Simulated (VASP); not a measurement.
# Zn (Fd-3m) in VASP: single point with PBEsol

Aim: the single point of Zn with PBEsol.

Program: VASP 6.6.1. These are calculated values, not measurements. Logs are shortened: lines on timing, memory, paths and dates and some standing lists are left out, and cuts for length are marked.

## Step 1: The cell of the first run

Symmetry: Fd-3m, No. 227, cubic system. The conventional cell has a = 4.722 Å, b = 4.722 Å, c = 4.722 Å, α = 90.00°, β = 90.00°, γ = 90.00°. Within 2.7 Å of Zn (site symmetry -43m) lie 4 Zn at 2.04 Å.

This isn't the form of Zn at room conditions, which is hcp.

## Step 2: Single point, PBEsol

The input, INCAR:

```
  PREC = Accurate
  ENCUT = 500
  EDIFF = 1E-6
  ISMEAR = -1
  SIGMA = 0.1
  LREAL = F
  LASPH = T
  NELM = 120
  ALGO = Normal
  ISIF = 2
  LWAVE = F
  LCHARG = T
  GGA = PS
  LELF = T
  LVHAR = T
  NBANDS = 19
  GGA_COMPAT = F
```

The input, KPOINTS:

```
regular mesh
0
Gamma
  14 14 14
```

The input, POSCAR:

```
Zn
1.0
    0.0000000000      2.3610256264      2.3610256264
    2.3610256264      0.0000000000      2.3610256264
    2.3610256264      2.3610256264      0.0000000000
Zn
2
Direct
   -0.1250000000     -0.1250000000     -0.1250000000
    0.1250000000      0.1250000000      0.1250000000
```

Potentials or basis: VASP PAW PBE potentials, release 64 (Zn).

Started as:

```
> cat potpaw_PBE.64/Zn/POTCAR > POTCAR
> mpirun -np 1 vasp_std > vasp.out
```

OUTCAR:

```text
PREC = Accurate
   ENCUT = 500
   EDIFF = 1E-6
   ISMEAR = -1
   LREAL = F
   LASPH = T
   NELM = 120
   ISIF = 2
   GGA = PS

 ion  position               nearest neighbor table
   1  0.875  0.875  0.875-   2 2.04   2 2.04   2 2.04   2 2.04
   2  0.125  0.125  0.125-   1 2.04   1 2.04   1 2.04   1 2.04

  LATTYP: Found a face centered cubic cell.
 ALAT       =     4.7220512528

  Lattice vectors:

 A1 = (   0.0000000000,   2.3610256264,   2.3610256264)
 A2 = (   2.3610256264,   0.0000000000,   2.3610256264)
 A3 = (   2.3610256264,   2.3610256264,   0.0000000000)

Analysis of symmetry for initial positions (statically):
=====================================================================
 Subroutine PRICEL returns:
 Original cell was already a primitive cell.

 Routine SETGRP: Setting up the symmetry group for a
 face centered cubic supercell.

 Subroutine GETGRP returns: Found 48 space group operations
 (whereof 12 operations were pure point group operations)
 out of a pool of 48 trial point group operations.

The static configuration has the point symmetry D_3d.
 The point group associated with its full space group is O_h .

Analysis of symmetry for dynamics (positions and initial velocities):
=====================================================================
 Subroutine PRICEL returns:
 Original cell was already a primitive cell.

 Routine SETGRP: Setting up the symmetry group for a
 face centered cubic supercell.

 Subroutine GETGRP returns: Found 48 space group operations
 (whereof 12 operations were pure point group operations)
 out of a pool of 48 trial point group operations.

The dynamic configuration has the point symmetry D_3d.
 The point group associated with its full space group is O_h .

 Subroutine INISYM returns: Found 48 space group operations
 (whereof 12 operations are pure point group operations),
 and found     1 'primitive' translations

----------------------------------------------------------------------------------------

                                     Primitive cell

  volume of cell :      26.3228

  direct lattice vectors                    reciprocal lattice vectors
     0.000000000  2.361025626  2.361025626    -0.211772373  0.211772373  0.211772373
     2.361025626  0.000000000  2.361025626     0.211772373 -0.211772373  0.211772373
     2.361025626  2.361025626  0.000000000     0.211772373  0.211772373 -0.211772373

  length of vectors
     3.338994462  3.338994462  3.338994462     0.366800510  0.366800510  0.366800510

  position of ions in fractional coordinates (direct lattice)
     0.875000000  0.875000000  0.875000000
     0.125000000  0.125000000  0.125000000

  ion indices of the primitive-cell ions
   primitive index   ion index
                 1           1
                 2           2

----------------------------------------------------------------------------------------

 KPOINTS: regular mesh

Automatic generation of k-mesh.
 Grid dimensions read from file:
 generate k-points for:   14   14   14

 Generating k-lattice:

  Cartesian coordinates                     Fractional coordinates (reciprocal lattice)
    -0.015126598  0.015126598  0.015126598     0.071428571  0.000000000  0.000000000
     0.015126598 -0.015126598  0.015126598     0.000000000  0.071428571  0.000000000
     0.015126598  0.015126598 -0.015126598     0.000000000  0.000000000  0.071428571

  Length of vectors
     0.026200036  0.026200036  0.026200036

  Shift w.r.t. Gamma in fractional coordinates (k-lattice)
     0.000000000  0.000000000  0.000000000

 Subroutine IBZKPT returns following result:
 ===========================================

 Found    104 irreducible k-points:

 Following reciprocal coordinates:
            Coordinates               Weight
  0.000000  0.000000  0.000000      1.000000
  0.071429  0.000000  0.000000      8.000000
  0.142857  0.000000  0.000000      8.000000
  0.214286  0.000000  0.000000      8.000000
  0.285714  0.000000  0.000000      8.000000
  0.357143  0.000000  0.000000      8.000000
[... 16 lines left out ...]
  0.214286  0.142857  0.000000     24.000000
  0.285714  0.142857  0.000000     24.000000
 [... further k-points ...]
   k-points           NKPTS =    104   k-points in BZ     NKDIM =    104   number of bands    NBANDS=     19
   number of dos      NEDOS =    301   number of ions     NIONS =      2
   total plane-waves  NPLWV =  13824
   dimension x,y,z NGX =    24 NGY =   24 NGZ =   24
   dimension x,y,z NGXF=    48 NGYF=   48 NGZF=   48
   ions per type =               2
   NGX,Y,Z   is equivalent  to a cutoff of  11.95, 11.95, 11.95 a.u.
   NGXF,Y,Z  is equivalent  to a cutoff of  23.90, 23.90, 23.90 a.u.
 SYSTEM =  unknown system
   PREC   = accura    normal or accurate (medium, high low for compatibility)
   ISTART =      0    job   : 0-new  1-cont  2-samecut
   ICHARG =      2    charge: 1-file 2-atom 10-const
   ISPIN  =      1    spin polarized calculation?
   LNONCOLLINEAR =      F non collinear calculations
   LSORBIT =      F    spin-orbit coupling
   LASPH  =      T    aspherical Exc in radial PAW
   ENCUT  =  500.0 eV  36.75 Ry    6.06 a.u.   6.09  6.09  6.09*2*pi/ulx,y,z
   NELM   =    120;   NELMIN=  2; NELMDL= -5     # of ELM steps
   EDIFF  = 0.1E-05   stopping-criterion for ELM
   LREAL  =      F    real-space projection
   EDIFFG = 0.1E-04   stopping-criterion for IOM
   NSW    =      0    number of steps for IOM
   IBRION =     -1    ionic relax: 0-MD 1-quasi-New 2-CG
   NFREE  =      0    steps in history (QN), initial steepest desc. (CG)
   ISIF   =      2    stress and relaxation
   ISYM   =      2    0-nonsym 1-usesym 2-fastsym
   POTIM  = 0.5000    time-step for ionic-motion
   TEBEG  =    0.0;   TEEND  =   0.0 temperature during run
   PSTRESS=    0.0 pullay stress
   NELECT =      24.0000    total number of electrons
   NUPDOWN=      -1.0000    fix difference up-down
   EMIN   =  10.00;   EMAX   =-10.00  energy-range for DOS
   EFERMI =   0.00;   METHOD = LEGACY
   ISMEAR =    -1;   SIGMA  =   0.10  broadening in eV -4-tet -1-fermi 0-gaus
   EFERMI_NEDOS =   21; number of points for ismear=-14 and -15
   IALGO  =     38    algorithm
   IMIX   =      4    mixing-type and parameters
     AMIX     =   0.40;   BMIX     =  1.00
     AMIX_MAG =   1.60;   BMIX_MAG =  1.00
  volume/ion in A,a.u.               =      13.16        88.82
  Fermi-wavevector in a.u.,A,eV,Ry     =   1.587454  2.999854 34.286830  2.520011
  Thomas-Fermi vector in A             =   2.686609
   LORBIT       =      0    0 simple, 1 ext, 2 COOP (PROOUT), +10 PAW based schemes
   GGA     = PS    functional components
   LHFCALC =     F    Hartree Fock is set to
   AEXX    =    0.0000 exact exchange contribution
   IVDW    =     0    specifies the selected vdW correction
   LEPSILON=     F    determine dielectric tensor
   LRPA    =     F    only Hartree local field effects (RPA)
 non-spin polarized calculation
  energy-cutoff  :      500.00
  volume of cell :       26.32
 maximum number of plane-waves:       692
   NGX = 13   NGY = 13   NGZ = 13

 number of electron      23.9999984 magnetization

 Free energy of the ion-electron system (eV)
  ---------------------------------------------------
  ext. energy  EPLUGINS =         0.00000000
  ---------------------------------------------------
  free energy    TOTEN  =         0.68848707 eV

  energy without entropy =        0.70796586  energy(sigma->0) =        0.69822647

 E-fermi :   3.7355     XC(G=0): -12.2532

 val. band max:        3.7074471705   @ k =  -0.4286   0.3571   0.1429
 cond. band min:       3.7429516093   @ k =  -0.2143   0.2143   0.0714
 fundamental gap:      0.0355044388
 Fermi energy:         3.7354843521

 k-point     1 :       0.0000    0.0000    0.0000
  band No.  band energies     occupation
      1      -7.7353      2.00000
      2      -5.8344      2.00000
      3      -5.8344      2.00000
      4      -5.8344      2.00000
      5      -5.8183      2.00000
      6      -5.8183      2.00000
[... 11 lines left out ...]
     18      17.2643      0.00000
     19      17.3307      0.00000

 k-point     2 :       0.0714    0.0000    0.0000
  band No.  band energies     occupation
      1      -7.6325      2.00000
      2      -5.9171      2.00000
      3      -5.9171      2.00000
      4      -5.8296      2.00000
      5      -5.7187      2.00000
      6      -5.7187      2.00000
[... 11 lines left out ...]
     18      17.4381      0.00000
     19      17.9811      0.00000

 k-point     3 :       0.1429    0.0000    0.0000
  band No.  band energies     occupation
      1      -7.3329      2.00000
      2      -5.9785      2.00000
      3      -5.9785      2.00000
      4      -5.8116      2.00000
      5      -5.6142      2.00000
      6      -5.6142      2.00000
[... 11 lines left out ...]
     18      17.3873      0.00000
     19      18.5008      0.00000

 k-point     4 :       0.2143    0.0000    0.0000
  band No.  band energies     occupation
      1      -6.8732      2.00000
      2      -6.0054      2.00000
      3      -6.0054      2.00000
      4      -5.7703      2.00000
      5      -5.5378      2.00000
      6      -5.5378      2.00000
[... 11 lines left out ...]
     18      16.9560      0.00000
     19      18.5838      0.00000

 k-point     5 :       0.2857    0.0000    0.0000
  band No.  band energies     occupation
      1      -6.3622      2.00000
      2      -5.9972      2.00000
      3      -5.9972      2.00000
      4      -5.6878      2.00000
      5      -5.5121      2.00000
      6      -5.5121      2.00000
[... 11 lines left out ...]
     18      16.3972      0.00000
     19      19.7589      0.00000
[... 334 lines left out ...]
      2      -6.0038      2.00000
      3      -5.9015      2.00000
      4      -5.8313      2.00000
      5      -5.6906      2.00000
      6      -5.6125      2.00000
[... 11 lines left out ...]
     18      17.0865      0.00000
     19      18.2003      0.00000

 k-point    22 :       0.1429    0.1429    0.0000
  band No.  band energies     occupation
      1      -7.1929      2.00000
      2      -6.1136      2.00000
      3      -5.8286      2.00000
      4      -5.8286      2.00000
      5      -5.6948      2.00000
      6      -5.4695      2.00000
[... 11 lines left out ...]
     18      17.5260      0.00000
     19      19.9357      0.00000

 k-point    23 :       0.2143    0.1429    0.0000
  band No.  band energies     occupation
      1      -6.8420      2.00000
      2      -6.1596      2.00000
      3      -5.8433      2.00000
      4      -5.8173      2.00000
      5      -5.6150      2.00000
      6      -5.3757      2.00000
[... 11 lines left out ...]
     18      18.3692      0.00000
     19      20.3466      0.00000

 k-point    24 :       0.2857    0.1429    0.0000
  band No.  band energies     occupation
      1      -6.3829      2.00000
      2      -6.1753      2.00000
      3      -5.8528      2.00000
      4      -5.7667      2.00000
      5      -5.5495      2.00000
      6      -5.3032      2.00000
[... 11 lines left out ...]
     18      18.1535      0.00000
     19      19.7618      0.00000

 [... further k-points ...]

------------------------ aborting loop because EDIFF is reached ----------------------------------------

  FORCE on cell =-STRESS in cart. coord.  units (eV):
  Direction    XX          YY          ZZ          XY          YZ          ZX
  --------------------------------------------------------------------------------------
  -------------------------------------------------------------------------------------
  Total       12.4264221     12.4264221     12.4264221      0.0000000      0.0000000     -0.0000000
  in kB      756.3530902    756.3530902    756.3530902      0.0000000      0.0000000     -0.0000000
  external PRESSURE =     756.3530902 kB  Pullay stress =       0.0000000 kB

 VOLUME and BASIS-vectors are now :
 -----------------------------------------------------------------------------
  energy-cutoff  :      500.00
  volume of cell :       26.32
      direct lattice vectors                 reciprocal lattice vectors
     0.000000000  2.361025626  2.361025626    -0.211772373  0.211772373  0.211772373
     2.361025626  0.000000000  2.361025626     0.211772373 -0.211772373  0.211772373
     2.361025626  2.361025626  0.000000000     0.211772373  0.211772373 -0.211772373

 POSITION                                       TOTAL-FORCE (eV/Angst)
 -----------------------------------------------------------------------------------
      4.13179      4.13179      4.13179        -0.000000     -0.000000      0.000000
      0.59026      0.59026      0.59026         0.000000      0.000000     -0.000000
 -----------------------------------------------------------------------------------
    total drift:                                0.000000      0.000000      0.000000

  FREE ENERGIE OF THE ION-ELECTRON SYSTEM (eV)
  ---------------------------------------------------
  free  energy   TOTEN  =         0.6884870692 eV

  energy  without entropy=        0.7079658632  energy(sigma->0) =        0.69822647
```

Run time: 25 s. Hardware: 1 thread of Intel Xeon (Emerald Rapids), shared host; peak memory 0.16 GiB.

What came out:

| Item | Value |
| --- | --- |
| Free energy | 0.6885 eV |
| Pressure | 75.6 GPa |
| Band gap on the k mesh | zero (bands 12 and 13 overlap by 11.03 eV) |

Caveat: the cell stands under pressure; the PAW data sets were made with another functional, which shifts forces and pressure a little.

The gap in the log of VASP goes by the Fermi energy; the results here count the filled bands.